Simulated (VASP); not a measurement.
# BeH2 (P1) in VASP: single point with PBE

Aim: the single point of BeH2 with PBE.

Program: VASP 6.6.1. These are calculated values, not measurements. Logs are shortened: lines on timing, memory, paths and dates and some standing lists are left out, and cuts for length are marked.

### 1 The cell of the first run

The typed cell holds 18 atoms: a = 6.199 Å, b = 6.200 Å, c = 6.200 Å, α = 109.49°, β = 109.45°, γ = 109.44°.

### 2 Single point, PBE

Contents of INCAR:

```
PREC     = Accurate       # precision mode
ENCUT    = 600            # plane-wave cutoff, eV
EDIFF    = 1E-6           # SCF threshold, eV
ISMEAR   = 0              # smearing method
SIGMA    = 0.1            # smearing width, eV
LREAL    = F              # projectors in reciprocal space
LASPH    = T              # aspherical terms in the spheres
NELM     = 120            # most SCF steps
ALGO     = Normal         # electronic algorithm
ISIF     = 2              # what is computed and relaxed
LWAVE    = F              # write WAVECAR
LCHARG   = F              # write CHGCAR
GGA      = PE             # functional
NBANDS   = 27             # bands
GGA_COMPAT= F
```

Contents of KPOINTS:

```
Automatic mesh
0
Gamma
  3 3 3
```

Contents of POSCAR:

```
BeH2
1.0
    5.0613249637      2.9226045129      2.0675304056
   -5.0608780509      2.9245458221      2.0684066146
    0.0018958870     -5.8449749546      2.0671436548
Be H
6 12
Direct
    0.2500477349      0.5001134383      0.7499065768
    0.4999256073      0.7499923090      0.2499440657
    0.2497919390      0.7500118163      0.4998665209
    0.7498527501      0.4998910786      0.2500606989
    0.5000574646      0.2499668286      0.7500036703
    0.7501526537      0.2499181234      0.5000291123
    0.2662376053      0.5561148302      0.9999604736
    0.2896536504      0.7339426505      0.7337663806
    0.4444249870      0.4443291804      0.7105245393
    0.0002303760      0.2663140035      0.5557123662
    0.4437480802      0.7100034794      0.4438130818
    0.7337809957      0.7337945186      0.2899627196
    0.5560604468      0.0000417807      0.2662493445
   -0.0001480578      0.5558459610      0.2662297857
    0.2662306167      0.0001536345      0.5558170188
    0.5557592443      0.2662119139      1.0000400852
    0.7103089534      0.4440443154      0.4442879224
    0.7338849523      0.2893101379      0.7338256377
```

Potentials or basis: VASP PAW PBE potentials, release 64 (Be, H).

Command:

```
cat potpaw_PBE.64/Be/POTCAR potpaw_PBE.64/H/POTCAR > POTCAR
mpirun -np 1 vasp_std > vasp.out
```

OUTCAR:

```text
PREC = Accurate
   ENCUT = 600
   EDIFF = 1E-6
   ISMEAR = 0
   LREAL = F
   LASPH = T
   NELM = 120
   ISIF = 2
   GGA = PE

 ion  position               nearest neighbor table
   1  0.250  0.500  0.750-   7 1.43   9 1.43   8 1.43  10 1.43
   2  0.500  0.750  0.250-  12 1.43  11 1.43  13 1.43   7 1.43
   3  0.250  0.750  0.500-  11 1.43   8 1.43  14 1.43  15 1.43
   4  0.750  0.500  0.250-  12 1.43  14 1.43  17 1.43  16 1.43
   5  0.500  0.250  0.750-   9 1.43  16 1.43  15 1.43  18 1.43
   6  0.750  0.250  0.500-  17 1.43  13 1.43  18 1.43  10 1.43
   7  0.266  0.556  1.000-   1 1.43   2 1.43
   8  0.290  0.734  0.734-   3 1.43   1 1.43
   9  0.444  0.444  0.711-   1 1.43   5 1.43
  10  0.000  0.266  0.556-   6 1.43   1 1.43
  11  0.444  0.710  0.444-   3 1.43   2 1.43
  12  0.734  0.734  0.290-   2 1.43   4 1.43
  13  0.556  0.000  0.266-   2 1.43   6 1.43
  14  1.000  0.556  0.266-   4 1.43   3 1.43
  15  0.266  0.000  0.556-   3 1.43   5 1.43
  16  0.556  0.266  0.000-   4 1.43   5 1.43
  17  0.710  0.444  0.444-   6 1.43   4 1.43
  18  0.734  0.289  0.734-   6 1.43   5 1.43

  LATTYP: Found a triclinic cell.
 ALAT       =    17.5363073863
 B/A-ratio  =     0.3535694915
 C/A-ratio  =     0.5774279229
 COS(alpha) =     0.0000445950
 COS(beta)  =     0.2888778402
 COS(gamma) =     0.9427562219

  Lattice vectors:

 A1 = ( -15.1849769525,   8.7714620859,   0.0021391688)
 A2 = (  -5.0608780509,   2.9245458221,   2.0684066146)
 A3 = (  -0.0042386868,   5.8427995742,  -8.2702243298)

Analysis of symmetry for initial positions (statically):
=====================================================================
 Subroutine PRICEL returns:
 Original cell was already a primitive cell.

 Routine SETGRP: Setting up the symmetry group for a
 triclinic supercell.

 Subroutine GETGRP returns: Found  1 space group operations
 (whereof  1 operations were pure point group operations)
 out of a pool of  2 trial point group operations.

The static configuration has the point symmetry C_1 .

Analysis of symmetry for dynamics (positions and initial velocities):
=====================================================================
 Subroutine PRICEL returns:
 Original cell was already a primitive cell.

 Routine SETGRP: Setting up the symmetry group for a
 triclinic supercell.

 Subroutine GETGRP returns: Found  1 space group operations
 (whereof  1 operations were pure point group operations)
 out of a pool of  2 trial point group operations.

The dynamic configuration has the point symmetry C_1 .

 Subroutine INISYM returns: Found  1 space group operations
 (whereof  1 operations are pure point group operations),
 and found     1 'primitive' translations

----------------------------------------------------------------------------------------

                                     Primitive cell

  volume of cell :     183.5224

  direct lattice vectors                    reciprocal lattice vectors
     5.061324964  2.922604513  2.067530406     0.098817610  0.057025658  0.161152900
    -5.060878051  2.924545822  2.068406615    -0.098767837  0.056987965  0.161227538
     0.001895887 -5.844974955  2.067143655    -0.000007917 -0.114059110  0.161250223

  length of vectors
     6.199460420  6.200303286  6.199743439     0.197451520  0.197476664  0.197512316

  position of ions in fractional coordinates (direct lattice)
     0.250047735  0.500113438  0.749906577
     0.499925607  0.749992309  0.249944066
     0.249791939  0.750011816  0.499866521
     0.749852750  0.499891079  0.250060699
     0.500057465  0.249966829  0.750003670
     0.750152654  0.249918123  0.500029112
[... 10 lines left out ...]
     0.710308953  0.444044315  0.444287922
     0.733884952  0.289310138  0.733825638

  ion indices of the primitive-cell ions
   primitive index   ion index
                 1           1
                 2           2
                 3           3
                 4           4
                 5           5
                 6           6
[... 10 lines left out ...]
                17          17
                18          18

----------------------------------------------------------------------------------------

 KPOINTS: Automatic mesh

Automatic generation of k-mesh.
 Grid dimensions read from file:
 generate k-points for:    3    3    3

 Generating k-lattice:

  Cartesian coordinates                     Fractional coordinates (reciprocal lattice)
     0.032939203  0.019008553  0.053717633     0.333333333  0.000000000 -0.000000000
    -0.032922612  0.018995988  0.053742513    -0.000000000  0.333333333  0.000000000
    -0.000002639 -0.038019703  0.053750074     0.000000000  0.000000000  0.333333333

  Length of vectors
     0.065817173  0.065825555  0.065837439

  Shift w.r.t. Gamma in fractional coordinates (k-lattice)
     0.000000000  0.000000000  0.000000000

 Subroutine IBZKPT returns following result:
 ===========================================

 Found     14 irreducible k-points:

 Following reciprocal coordinates:
            Coordinates               Weight
  0.000000  0.000000  0.000000      1.000000
  0.333333  0.000000 -0.000000      2.000000
 -0.000000  0.333333  0.000000      2.000000
  0.333333  0.333333  0.000000      2.000000
 -0.333333  0.333333 -0.000000      2.000000
  0.000000 -0.000000  0.333333      2.000000
  0.333333 -0.000000  0.333333      2.000000
 -0.333333 -0.000000  0.333333      2.000000
 -0.000000  0.333333  0.333333      2.000000
  0.333333  0.333333  0.333333      2.000000
 -0.333333  0.333333  0.333333      2.000000
  0.000000 -0.333333  0.333333      2.000000
  0.333333 -0.333333  0.333333      2.000000
 -0.333333 -0.333333  0.333333      2.000000
   k-points           NKPTS =     14   k-points in BZ     NKDIM =     14   number of bands    NBANDS=     27
   number of dos      NEDOS =    301   number of ions     NIONS =     18
   total plane-waves  NPLWV = 125000
   dimension x,y,z NGX =    50 NGY =   50 NGZ =   50
   dimension x,y,z NGXF=   100 NGYF=  100 NGZF=  100
   ions per type =               6  12
   NGX,Y,Z   is equivalent  to a cutoff of  13.41, 13.41, 13.41 a.u.
   NGXF,Y,Z  is equivalent  to a cutoff of  26.82, 26.81, 26.81 a.u.
 SYSTEM =  unknown system
   PREC   = accura    normal or accurate (medium, high low for compatibility)
   ISTART =      0    job   : 0-new  1-cont  2-samecut
   ICHARG =      2    charge: 1-file 2-atom 10-const
   ISPIN  =      1    spin polarized calculation?
   LNONCOLLINEAR =      F non collinear calculations
   LSORBIT =      F    spin-orbit coupling
   LASPH  =      T    aspherical Exc in radial PAW
   ENCUT  =  600.0 eV  44.10 Ry    6.64 a.u.  12.38 12.38 12.38*2*pi/ulx,y,z
   NELM   =    120;   NELMIN=  2; NELMDL= -5     # of ELM steps
   EDIFF  = 0.1E-05   stopping-criterion for ELM
   LREAL  =      F    real-space projection
   EDIFFG = 0.1E-04   stopping-criterion for IOM
   NSW    =      0    number of steps for IOM
   IBRION =     -1    ionic relax: 0-MD 1-quasi-New 2-CG
   NFREE  =      0    steps in history (QN), initial steepest desc. (CG)
   ISIF   =      2    stress and relaxation
   ISYM   =      2    0-nonsym 1-usesym 2-fastsym
   POTIM  = 0.5000    time-step for ionic-motion
   TEBEG  =    0.0;   TEEND  =   0.0 temperature during run
   PSTRESS=    0.0 pullay stress
   NELECT =      24.0000    total number of electrons
   NUPDOWN=      -1.0000    fix difference up-down
   EMIN   =  10.00;   EMAX   =-10.00  energy-range for DOS
   EFERMI =   0.00;   METHOD = LEGACY
   ISMEAR =     0;   SIGMA  =   0.10  broadening in eV -4-tet -1-fermi 0-gaus
   EFERMI_NEDOS =   21; number of points for ismear=-14 and -15
   IALGO  =     38    algorithm
   IMIX   =      4    mixing-type and parameters
     AMIX     =   0.40;   BMIX     =  1.00
     AMIX_MAG =   1.60;   BMIX_MAG =  1.00
  volume/ion in A,a.u.               =      10.20        68.80
  Fermi-wavevector in a.u.,A,eV,Ry     =   0.830964  1.570294  9.394840  0.690501
  Thomas-Fermi vector in A             =   1.943771
   LORBIT       =      0    0 simple, 1 ext, 2 COOP (PROOUT), +10 PAW based schemes
   GGA     = PE    functional components
   LHFCALC =     F    Hartree Fock is set to
   AEXX    =    0.0000 exact exchange contribution
   IVDW    =     0    specifies the selected vdW correction
   LEPSILON=     F    determine dielectric tensor
   LRPA    =     F    only Hartree local field effects (RPA)
 non-spin polarized calculation
 Gauss-broadening in eV      SIGMA  =   0.10
  energy-cutoff  :      600.00
  volume of cell :      183.52
 maximum number of plane-waves:      6132
 NGX is ok and might be reduce to    50
   NGX = 25   NGY = 25   NGZ = 25

 number of electron      23.9999998 magnetization

 Free energy of the ion-electron system (eV)
  ---------------------------------------------------
  ext. energy  EPLUGINS =         0.00000000
  ---------------------------------------------------
  free energy    TOTEN  =       -63.97017259 eV

  energy without entropy =      -63.97017259  energy(sigma->0) =      -63.97017259

 E-fermi :  -2.8871     XC(G=0):  -6.7773

 val. band max:       -3.3675487622   @ k =   0.3333  -0.3333   0.3333
 cond. band min:       2.0940537323   @ k =  -0.3333   0.3333   0.3333
 fundamental gap:      5.4616024945
 Fermi energy:        -2.8871174254

 k-point     1 :       0.0000    0.0000    0.0000
  band No.  band energies     occupation
      1      -9.3937      2.00000
      2      -6.3578      2.00000
      3      -6.3571      2.00000
      4      -6.3536      2.00000
      5      -5.9291      2.00000
      6      -5.9272      2.00000
[... 16 lines left out ...]
     23       6.9530      0.00000
     24       6.9532      0.00000

 k-point     2 :       0.3333    0.0000   -0.0000
  band No.  band energies     occupation
      1      -8.9939      2.00000
      2      -7.7185      2.00000
      3      -6.7573      2.00000
      4      -6.6358      2.00000
      5      -5.3269      2.00000
      6      -5.1618      2.00000
[... 16 lines left out ...]
     23       6.6900      0.00000
     24       6.9727      0.00000
[... 295 lines left out ...]
     23       6.3764      0.00000
     24       6.3792      0.00000

 k-point    14 :      -0.3333   -0.3333    0.3333
  band No.  band energies     occupation
      1      -8.6211      2.00000
      2      -7.8586      2.00000
      3      -6.9371      2.00000
      4      -6.9355      2.00000
      5      -6.5374      2.00000
      6      -4.9168      2.00000
[... 16 lines left out ...]
     23       6.3775      0.00000
     24       6.3797      0.00000
 [bands above 24 left out]

------------------------ aborting loop because EDIFF is reached ----------------------------------------

  FORCE on cell =-STRESS in cart. coord.  units (eV):
  Direction    XX          YY          ZZ          XY          YZ          ZX
  --------------------------------------------------------------------------------------
  -------------------------------------------------------------------------------------
  Total        0.0118847      0.0032451     -0.0256428      0.0070924     -0.0083074     -0.0047078
  in kB        0.1037553      0.0283306     -0.2238651      0.0619177     -0.0725252     -0.0410996
  external PRESSURE =      -0.0305931 kB  Pullay stress =       0.0000000 kB

 VOLUME and BASIS-vectors are now :
 -----------------------------------------------------------------------------
  energy-cutoff  :      600.00
  volume of cell :      183.52
      direct lattice vectors                 reciprocal lattice vectors
     5.061324964  2.922604513  2.067530406     0.098817610  0.057025658  0.161152900
    -5.060878051  2.924545822  2.068406615    -0.098767837  0.056987965  0.161227538
     0.001895887 -5.844974955  2.067143655    -0.000007917 -0.114059110  0.161250223

 POSITION                                       TOTAL-FORCE (eV/Angst)
 -----------------------------------------------------------------------------------
     -1.26402     -2.18979      3.10158         0.000341      0.000291      0.000877
     -1.26486      2.19355      3.10157         0.000052     -0.000578      0.000047
     -2.53049      0.00178      3.10108         0.000579     -0.000603      0.000532
      1.26583      2.19188      3.10123         0.000492      0.000088      0.000625
      1.26732     -2.19124      3.10128        -0.000141     -0.000009      0.000710
      2.53291      0.00064      3.10153        -0.000804     -0.000840      0.000190
[... 10 lines left out ...]
      1.34869      0.77773      3.30546        -0.007616     -0.002717      0.001525
      2.25166     -1.29824      3.63266         0.002667     -0.002434      0.005980
 -----------------------------------------------------------------------------------
    total drift:                                0.000000      0.000007     -0.000000

  FREE ENERGIE OF THE ION-ELECTRON SYSTEM (eV)
  ---------------------------------------------------
  free  energy   TOTEN  =       -63.9701725880 eV

  energy  without entropy=      -63.9701725880  energy(sigma->0) =      -63.97017259
```

Wall time 1.8 min (1 thread of Intel Xeon 8481C, shared host); peak memory 0.36 GiB.

Results:

- Free energy: -63.9702 eV
- Pressure: 0.0 GPa
- Largest force: 0.008 eV/Å
- Band gap on the k mesh: 5.46 eV

Forces on the atoms (eV/Å):
```
Be   0.000  0.000  0.001
Be   0.000 -0.001  0.000
Be   0.001 -0.001  0.001
Be   0.000  0.000  0.001
Be   0.000  0.000  0.001
Be  -0.001 -0.001  0.000
H   -0.003 -0.006 -0.005
H   -0.003 -0.003  0.005
H    0.000  0.008  0.001
H    0.007  0.000 -0.004
H    0.006 -0.003  0.003
H    0.000  0.005  0.005
H   -0.003  0.006 -0.004
H    0.004  0.007 -0.004
H   -0.006  0.000 -0.004
H    0.003 -0.006 -0.004
H   -0.008 -0.003  0.002
H    0.003 -0.002  0.006
```

A k mesh can miss the band edges.
